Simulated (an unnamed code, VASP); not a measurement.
Zn: VASP beside the unnamed code

```
CELL_PARAMETERS angstrom
0.00000 2.84670 2.84670
2.84670 0.00000 2.84670
2.84670 2.84670 0.00000
ATOMIC_POSITIONS crystal
Zn 0.12500 0.12500 0.12500
Zn 0.87500 0.87500 0.87500
```

Alike in both runs: task single point; functional LDA; k mesh 11 × 11 × 11; occupations fermi-dirac, width 0.1 eV; no spin polarisation.

|  | VASP | unnamed code |
| --- | --- | --- |
| version | VASP 6.6.1 | unnamed code |
| potentials or method | VASP PAW LDA potentials, release 64 (Zn), cutoff 520 eV | plane waves (420 eV) with PAW, scalar-relativistic |
| valence electrons in the cell | 24 | 24 |

VASP gave:

```
pressure (GPa) : -2.4
```

Q: Estimate the unnamed code's values.

A: Pressure (GPa): -2.6.

LDA's correlation is that of Perdew and Zunger in VASP and of Perdew and Wang (1992) in the unnamed code.

Run times:

|  | VASP | unnamed code |
| --- | --- | --- |
| wall time | not given | 0.49 s |
| run on | 1 core | 2 threads |
| processor | Intel Xeon Platinum 8259CL (Skylake/Cascade Lake) | AMD EPYC 9R45 (Zen 5) |
| launch command | `mpirun -np 1 vasp_std > vasp.out` | `dft run input.yaml --threads 2 --pin off --max-ram 5120MiB --backend cpu --events-out ev --progress --plain --runs-dir out` |

Each run was timed once on a shared host, so it is rough. A time includes anything else that the run computed. The unnamed code was a development build. These times show the scale of the cost.
